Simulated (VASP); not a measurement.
The system is KSr2H6.

```
K Sr H
1.0
     0.00000    4.00227    4.00227
     4.00227    0.00000    4.00227
     4.00227    4.00227    0.00000
K Sr H
1 2 6
Direct
  0.00000 0.00000 0.00000
  0.25000 0.25000 0.25000
  0.75000 0.75000 0.75000
  0.77700 0.22300 0.22300
  0.22300 0.77700 0.22300
  0.22300 0.77700 0.77700
  0.77700 0.22300 0.77700
  0.22300 0.22300 0.77700
  0.77700 0.77700 0.22300
```

* Program: VASP 6.6.1
* Task: relaxation of cell and atoms
* Functional: r2SCAN
* Potentials or basis: VASP PAW PBE potentials, release 64 (K_sv, Sr_sv, H)
* Cutoff: 600 eV
* k mesh: 7 × 7 × 7
* Occupations: fermi-dirac, width 0.0627 eV
* Spin: no spin polarisation

At the start: pressure 12.0 GPa; volume 14.25 Å³/atom.

Problem. How do energy, volume and symmetry change on relaxing?

Solution. Over 10 steps the energy falls by 497.8 meV/atom and the volume is 14.87 Å³/atom (+4.4 %); space group Fm-3m (No. 225, to 0.1 Å) before and after.

The path:
| step | energy change (eV) | largest force (eV/Å) | pressure (GPa) | volume (Å³) |
| --- | --- | --- | --- | --- |
| 1 | 0.0000 | 3.2367 | 12.04 | 128.22 |
| 2 | -3.0143 | 1.4690 | 1.91 | 149.13 |
| 3 | -3.7241 | 0.5924 | -2.37 | 167.27 |
| 4 | -3.7369 | 0.5106 | -2.73 | 169.48 |
| 5 | -3.9654 | 0.4619 | -2.26 | 161.57 |
| 6 | -4.3894 | 0.3152 | 0.01 | 139.31 |
| 7 | -4.4246 | 0.2362 | 1.73 | 129.25 |
| 8 | -4.4278 | 0.2514 | 1.38 | 131.03 |
| 9 | -4.4778 | 0.0463 | 0.31 | 133.24 |
| 10 | -4.4799 | 0.0022 | 0.06 | 133.80 |

Final structure:
```
CELL_PARAMETERS angstrom
0.00000 4.05953 4.05953
4.05953 0.00000 4.05953
4.05953 4.05953 0.00000
ATOMIC_POSITIONS crystal
K 0.00000 0.00000 0.00000
Sr 0.25000 0.25000 0.25000
Sr 0.75000 0.75000 0.75000
H 0.71244 0.28756 0.28756
H 0.28756 0.71244 0.28756
H 0.28756 0.71244 0.71244
H 0.71244 0.28756 0.71244
H 0.28756 0.28756 0.71244
H 0.71244 0.71244 0.28756
```

Caveat: the PAW data sets were made with another functional, which shifts forces and pressure a little; an odd number of electrons without spin polarisation forces a metal; a magnetic or distorted state may lie lower.

Run time: the r2SCAN cell relaxation behind this (9 atoms in its input) took 46 min (wall time) on one MPI rank of Intel Xeon Platinum 8559C (Emerald Rapids). The command was `mpirun -np 1 vasp_std > vasp.out`. The host was shared with other jobs.
